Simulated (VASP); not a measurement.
Set up this calculation in VASP 6.6.1, as the native input.

| Item | Value |
| --- | --- |
| Task | single point |
| Functional | PBEsol |
| Potentials or basis | VASP PAW PBE potentials, release 64 (Cd, S) |
| Cutoff | 520 eV |
| k mesh | 12 × 12 × 12 |
| Occupations | gaussian, width 0.05 eV |
| Spin | no spin polarisation |
| Dipole correction | no |
| Further INCAR settings | ALGO = Normal; EDIFF = 1e-07; NBANDS = 16 |

The structure of CdS lies in POSCAR:

```
CdS
1.0
    0.0000000000      2.7839702030      2.7839702030
    2.7839702030      0.0000000000      2.7839702030
    2.7839702030      2.7839702030      0.0000000000
Cd S
1 1
Direct
    0.0000000000      0.0000000000      0.0000000000
    0.5000000000      0.5000000000      0.5000000000
```

This cell differs from its parent crystal: strained.

These files were run (other wordings do the same):

INCAR

```
PREC = Accurate
ENCUT = 520
EDIFF = 1E-7
ISMEAR = 0
SIGMA = 0.05
LREAL = F
LASPH = T
NELM = 100
ALGO = Normal
ISIF = 2
LWAVE = F
LCHARG = T
GGA = PS
LELF = T
LVHAR = T
NBANDS = 16
```

KPOINTS

```
Automatic mesh
0
Gamma
  12 12 12
```

Potentials or basis: VASP PAW PBE potentials, release 64 (Cd, S).

Run with:

```console
$ cat potpaw_PBE.64/Cd/POTCAR potpaw_PBE.64/S/POTCAR > POTCAR
$ mpirun -np 1 vasp_std > vasp.out
```

Results of the run:

```json
{
 "Pressure": "-5.9 GPa",
 "Band gap on the k mesh": "0.12 eV (least direct gap 1.21 eV)"
}
```

Caveat: the cell differs from its parent crystal (strained); the cell stands under tension; semilocal functionals underestimate gaps, and a narrow one can read as zero; the PAW data sets were made with another functional, which shifts forces and pressure a little.

Run time: 20 s on 1 thread of Intel(R) Xeon(R) 6975P-C (Granite Rapids), on a shared host, peak memory 0.2 GiB.
